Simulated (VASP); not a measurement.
# Mn (Im-3m) in VASP: a series of runs

The runs below take Mn through electric field gradients, with PBE.

Everything below comes from runs of VASP 6.6.1. Logs are shortened: lines on timing, memory, paths and dates and some standing lists are left out, and cuts for length are marked.

### Step 1. The cell of the first run

Symmetry: Im-3m, No. 229, cubic system. Conventional cell: a = 2.796 Å, b = 2.796 Å, c = 2.796 Å, α = 90.00°, β = 90.00°, γ = 90.00°. Within 3.2 Å of Mn (site symmetry m-3m) lie 14 Mn at 2.42 to 2.80 Å.

This isn't the form of Mn at room conditions, which is a 58-atom cubic cell.

### Step 2. Electric field gradients, PBE, collinear spin, ferromagnetic start

File INCAR:

```
SYSTEM = Mn
PREC     = Accurate       ! precision mode
ENCUT    = 520            ! plane-wave cutoff, eV
EDIFF    = 1E-8           ! SCF threshold, eV
ISMEAR   = -1             ! smearing method
SIGMA    = 0.03           ! smearing width, eV
LREAL    = .False.        ! projectors in reciprocal space
LASPH    = .True.         ! aspherical terms in the spheres
NELM     = 150            ! most SCF steps
ALGO     = Normal         ! electronic algorithm
ISIF     = 2              ! what is computed and relaxed
LWAVE    = .False.        ! write WAVECAR
LCHARG   = .False.        ! write CHGCAR
ISPIN    = 2              ! spin polarisation
MAGMOM   = 4              ! initial moments
LORBIT   = 11             ! projections on sites
LMAXMIX  = 4              ! l up to which the mixer works
GGA      = PE             ! functional
LEFG     = .True.       
NBANDS   = 16             ! bands
```

File KPOINTS:

```
regular mesh
0
Gamma
  20 20 20
  0 0 0
```

File POSCAR:

```
Mn
1.0
   -1.3981951056      1.3981951056      1.3981951056
    1.3981951056     -1.3981951056      1.3981951056
    1.3981951056      1.3981951056     -1.3981951056
Mn
1
Direct
    0.0000000000      0.0000000000      0.0000000000
```

Potentials or basis: VASP PAW PBE potentials, release 64 (Mn_pv).

Started as:

```sh
$ cat potpaw_PBE.64/Mn_pv/POTCAR > POTCAR
$ mpirun -np 1 vasp_std > vasp.out
```

OUTCAR:

```text
SYSTEM = Mn
   PREC = Accurate
   ENCUT = 520
   EDIFF = 1E-8
   ISMEAR = -1
   LREAL = .False.
   LASPH = .True.
   NELM = 150
   ISIF = 2
   ISPIN = 2
   LORBIT = 11
   GGA = PE

 ion  position               nearest neighbor table
   1  0.000  0.000  0.000-

  LATTYP: Found a body centered cubic cell.
 ALAT       =     2.7963902112

  Lattice vectors:

 A1 = (  -1.3981951056,   1.3981951056,   1.3981951056)
 A2 = (   1.3981951056,  -1.3981951056,   1.3981951056)
 A3 = (   1.3981951056,   1.3981951056,  -1.3981951056)

Analysis of symmetry for initial positions (statically):
=====================================================================
 Subroutine PRICEL returns:
 Original cell was already a primitive cell.

 Routine SETGRP: Setting up the symmetry group for a
 body centered cubic supercell.

 Subroutine GETGRP returns: Found 48 space group operations
 (whereof 48 operations were pure point group operations)
 out of a pool of 48 trial point group operations.

The static configuration has the point symmetry O_h .

Analysis of symmetry for dynamics (positions and initial velocities):
=====================================================================
 Subroutine PRICEL returns:
 Original cell was already a primitive cell.

 Routine SETGRP: Setting up the symmetry group for a
 body centered cubic supercell.

 Subroutine GETGRP returns: Found 48 space group operations
 (whereof 48 operations were pure point group operations)
 out of a pool of 48 trial point group operations.

The dynamic configuration has the point symmetry O_h .

Analysis of structural, dynamic, and magnetic symmetry:
=====================================================================
 Subroutine PRICEL returns:
 Original cell was already a primitive cell.

 Routine SETGRP: Setting up the symmetry group for a
 body centered cubic supercell.

 Subroutine GETGRP returns: Found 48 space group operations
 (whereof 48 operations were pure point group operations)
 out of a pool of 48 trial point group operations.

The overall configuration has the point symmetry O_h .

 Subroutine INISYM returns: Found 48 space group operations
 (whereof 48 operations are pure point group operations),
 and found     1 'primitive' translations

[... 144 lines left out ...]
 Fermi energy:        10.5200213929

 spin component 1

 k-point     1 :       0.0000    0.0000    0.0000
  band No.  band energies     occupation
      1     -37.8356      1.00000
      2     -37.8356      1.00000
      3     -37.8356      1.00000
      4       1.9669      1.00000
      5       8.7221      1.00000
      6       8.7221      1.00000
[... 435 lines left out ...]
      5       7.7917      1.00000
      6       8.3115      1.00000
[... 8 lines left out ...]
     15      41.1044      0.00000
     16      42.6262      0.00000

 [... further k-points ...]

 spin component 2

 k-point     1 :       0.0000    0.0000    0.0000
  band No.  band energies     occupation
      1     -36.8485      1.00000
      2     -36.8485      1.00000
      3     -36.8485      1.00000
      4       2.0910      1.00000
      5       9.4450      1.00000
      6       9.4450      1.00000
[... 435 lines left out ...]
      5       8.4560      1.00000
      6       8.9137      1.00000
[... 8 lines left out ...]
     15      41.7125      0.00000
     16      43.2628      0.00000

 [... further k-points ...]

------------------------ aborting loop because EDIFF is reached ----------------------------------------

  FORCE on cell =-STRESS in cart. coord.  units (eV):
  Direction    XX          YY          ZZ          XY          YZ          ZX
  --------------------------------------------------------------------------------------
  -------------------------------------------------------------------------------------
  Total        0.0047947      0.0047947      0.0047947     -0.0000000      0.0000000     -0.0000000
  in kB        0.7026024      0.7026024      0.7026024     -0.0000000      0.0000000     -0.0000000
  external PRESSURE =       0.7026024 kB  Pullay stress =       0.0000000 kB

 VOLUME and BASIS-vectors are now :
 -----------------------------------------------------------------------------
  energy-cutoff  :      520.00
  volume of cell :       10.93
      direct lattice vectors                 reciprocal lattice vectors
    -1.398195106  1.398195106  1.398195106     0.000000000  0.357603884  0.357603884
     1.398195106 -1.398195106  1.398195106     0.357603884  0.000000000  0.357603884
     1.398195106  1.398195106 -1.398195106     0.357603884  0.357603884  0.000000000

 POSITION                                       TOTAL-FORCE (eV/Angst)
 -----------------------------------------------------------------------------------
      0.00000      0.00000      0.00000         0.000000     -0.000000     -0.000000
 -----------------------------------------------------------------------------------
    total drift:                                0.000000      0.000000      0.000000

  FREE ENERGIE OF THE ION-ELECTRON SYSTEM (eV)
  ---------------------------------------------------
  free  energy   TOTEN  =        -8.8548231956 eV

  energy  without entropy=       -8.8484680892  energy(sigma->0) =       -8.85164564

 Electric field gradients (V/A^2)
---------------------------------------------------------------------
 ion       V_xx      V_yy      V_zz      V_xy      V_xz      V_yz
---------------------------------------------------------------------
   1      -0.000     0.000    -0.000    -0.007    -0.007    -0.007
---------------------------------------------------------------------

 Electric field gradients after diagonalization (V/A^2)
 (convention: |V_zz| > |V_xx| > |V_yy|)
----------------------------------------------------------------------
 ion       V_xx      V_yy      V_zz     asymmetry (V_yy - V_xx)/ V_zz
----------------------------------------------------------------------
   1       0.007     0.007    -0.014       0.000
----------------------------------------------------------------------

           NMR quadrupolar parameters

 Cq : quadrupolar parameter    Cq=e*Q*V_zz/h
 eta: asymmetry parameters     (V_yy - V_xx)/ V_zz
 Q  : nuclear electric quadrupole moment in mb (millibarn)
----------------------------------------------------------------------
 ion       Cq(MHz)       eta       Q (mb)
----------------------------------------------------------------------
   1      -0.000       0.000       1.000
----------------------------------------------------------------------

 total charge

# of ion       s       p       d       tot
------------------------------------------
    1        0.411   6.398   5.134  11.943

 magnetization (x)

# of ion       s       p       d       tot
------------------------------------------
    1       -0.004  -0.013   0.883   0.866
```

It took 41 s on 1 thread of Intel Xeon 6975P-C (Granite Rapids), shared host; peak memory 0.18 GiB.

Results:

| Property | Result |
| --- | --- |
| Free energy | -8.8548 eV |
| Pressure | 0.1 GPa |
| Net moment | 0.87 μB per cell |
| Site moments | Mn +0.87 μB |
| Largest electric field gradient by atom | under 0.05 V/Å² on every atom |
| Valence electrons inside the program's atomic spheres | Mn 11.94 |

### Step 3. Electric field gradients, PBE, collinear spin, ferromagnetic start

File INCAR:

```
ALGO = Normal
EDIFF = 1E-8
ENCUT = 520
GGA = PE
ISIF = 2
ISMEAR = -1
ISPIN = 2
LASPH = True
LCHARG = False
LEFG = True
LMAXMIX = 4
LORBIT = 11
LREAL = False
LWAVE = False
MAGMOM = 4
NBANDS = 16
NELM = 150
PREC = Accurate
SIGMA = 0.03
```

File KPOINTS:

```
k-points
0
Gamma
  20 20 20
```

POSCAR is that of step 2.

Potentials or basis: VASP PAW PBE potentials, release 64 (Mn_pv).

Started as:

```sh
$ cat potpaw_PBE.64/Mn_pv/POTCAR > POTCAR
$ mpirun -np 1 vasp_std > vasp.out
```

OUTCAR:

```text
EDIFF = 1E-8
   ENCUT = 520
   GGA = PE
   ISIF = 2
   ISMEAR = -1
   ISPIN = 2
   LASPH = True
   LORBIT = 11
   LREAL = False
   NELM = 150
   PREC = Accurate

 ion  position               nearest neighbor table
   1  0.000  0.000  0.000-

  LATTYP: Found a body centered cubic cell.
 ALAT       =     2.7963902112

  Lattice vectors:

 A1 = (  -1.3981951056,   1.3981951056,   1.3981951056)
 A2 = (   1.3981951056,  -1.3981951056,   1.3981951056)
 A3 = (   1.3981951056,   1.3981951056,  -1.3981951056)

Analysis of symmetry for initial positions (statically):
=====================================================================
 Subroutine PRICEL returns:
 Original cell was already a primitive cell.

 Routine SETGRP: Setting up the symmetry group for a
 body centered cubic supercell.

[... 1119 lines left out ...]
    -1.398195106  1.398195106  1.398195106     0.000000000  0.357603884  0.357603884
     1.398195106 -1.398195106  1.398195106     0.357603884  0.000000000  0.357603884
     1.398195106  1.398195106 -1.398195106     0.357603884  0.357603884  0.000000000

 POSITION                                       TOTAL-FORCE (eV/Angst)
 -----------------------------------------------------------------------------------
      0.00000      0.00000      0.00000         0.000000     -0.000000     -0.000000
 -----------------------------------------------------------------------------------
    total drift:                                0.000000      0.000000      0.000000

  FREE ENERGIE OF THE ION-ELECTRON SYSTEM (eV)
  ---------------------------------------------------
  free  energy   TOTEN  =        -8.8548231956 eV

  energy  without entropy=       -8.8484680892  energy(sigma->0) =       -8.85164564

 Electric field gradients (V/A^2)
---------------------------------------------------------------------
 ion       V_xx      V_yy      V_zz      V_xy      V_xz      V_yz
---------------------------------------------------------------------
   1      -0.000     0.000    -0.000    -0.007    -0.007    -0.007
---------------------------------------------------------------------

 Electric field gradients after diagonalization (V/A^2)
 (convention: |V_zz| > |V_xx| > |V_yy|)
----------------------------------------------------------------------
 ion       V_xx      V_yy      V_zz     asymmetry (V_yy - V_xx)/ V_zz
----------------------------------------------------------------------
   1       0.007     0.007    -0.014       0.000
----------------------------------------------------------------------

           NMR quadrupolar parameters

 Cq : quadrupolar parameter    Cq=e*Q*V_zz/h
 eta: asymmetry parameters     (V_yy - V_xx)/ V_zz
 Q  : nuclear electric quadrupole moment in mb (millibarn)
----------------------------------------------------------------------
 ion       Cq(MHz)       eta       Q (mb)
----------------------------------------------------------------------
   1      -0.000       0.000       1.000
----------------------------------------------------------------------

 total charge

# of ion       s       p       d       tot
------------------------------------------
    1        0.411   6.398   5.134  11.943

 magnetization (x)

# of ion       s       p       d       tot
------------------------------------------
    1       -0.004  -0.013   0.883   0.866
```

OSZICAR:

```text
N       E                     dE             d eps       ncg     rms          rms(c)
DAV:   1     0.839761705239E+02    0.83976E+02   -0.70048E+03 16768   0.106E+03
DAV:   2    -0.703486273914E+01   -0.91011E+02   -0.86209E+02 18112   0.270E+02
DAV:   3    -0.884888481011E+01   -0.18140E+01   -0.18093E+01 19544   0.409E+01
DAV:   4    -0.885460583657E+01   -0.57210E-02   -0.57208E-02 19960   0.227E+00
DAV:   5    -0.885463941761E+01   -0.33581E-04   -0.33583E-04 19048   0.155E-01    0.186E+01
DAV:   6    -0.879260151902E+01    0.62038E-01   -0.20395E+00 19920   0.270E+01    0.362E+00
DAV:   7    -0.884615505080E+01   -0.53554E-01   -0.12655E-01 17256   0.332E+00    0.225E+00
DAV:   8    -0.885833041096E+01   -0.12175E-01   -0.56041E-03 19136   0.108E+00    0.768E-01
DAV:   9    -0.885436656619E+01    0.39638E-02   -0.18248E-03 20432   0.603E-01    0.303E-01
DAV:  10    -0.885477680479E+01   -0.41024E-03   -0.50785E-04 17584   0.254E-01    0.967E-02
DAV:  11    -0.885481636378E+01   -0.39559E-04   -0.23448E-05 20248   0.535E-02    0.331E-02
DAV:  12    -0.885482340563E+01   -0.70419E-05   -0.11074E-05 17512   0.246E-02    0.139E-02
DAV:  13    -0.885482367783E+01   -0.27220E-06   -0.10863E-06 20960   0.116E-02    0.658E-03
DAV:  14    -0.885482325690E+01    0.42094E-06   -0.32672E-07 18472   0.573E-03    0.141E-03
DAV:  15    -0.885482313728E+01    0.11961E-06   -0.29731E-08 18704   0.208E-03    0.372E-04
DAV:  16    -0.885482319253E+01   -0.55248E-07   -0.17371E-09  8440   0.441E-04    0.206E-04
DAV:  17    -0.885482319564E+01   -0.31059E-08   -0.28597E-10  8304   0.247E-04
   1 F= -.88548232E+01 E0= -.88516456E+01  d E =-.635511E-02  mag=     0.8666
```

stdout:

```text
POSCAR found type information on POSCAR Mn
 POSCAR found :  1 types and       1 ions
 scaLAPACK will be used
 LDA part: xc-table for (Slater+PW92), standard interpolation
 POSCAR, INCAR and KPOINTS ok, starting setup
 FFT: planning ... GRIDC
 FFT: planning ... GRID_SOFT
 FFT: planning ... GRID
 WAVECAR not read
 entering main loop
ion   1
```

Wall time 42 s (1 thread of Intel Xeon 6975P-C (Granite Rapids), shared host); peak memory 0.18 GiB.

Results:

```
Free energy                                           : -8.8548 eV
Pressure                                              : 0.1 GPa
Net moment                                            : 0.87 μB per cell
Site moments                                          : Mn +0.87 μB
Largest electric field gradient by atom               : under 0.05 V/Å² on every atom
Valence electrons inside the program's atomic spheres : Mn 11.94
```

(Continued in part 2 of 2.)
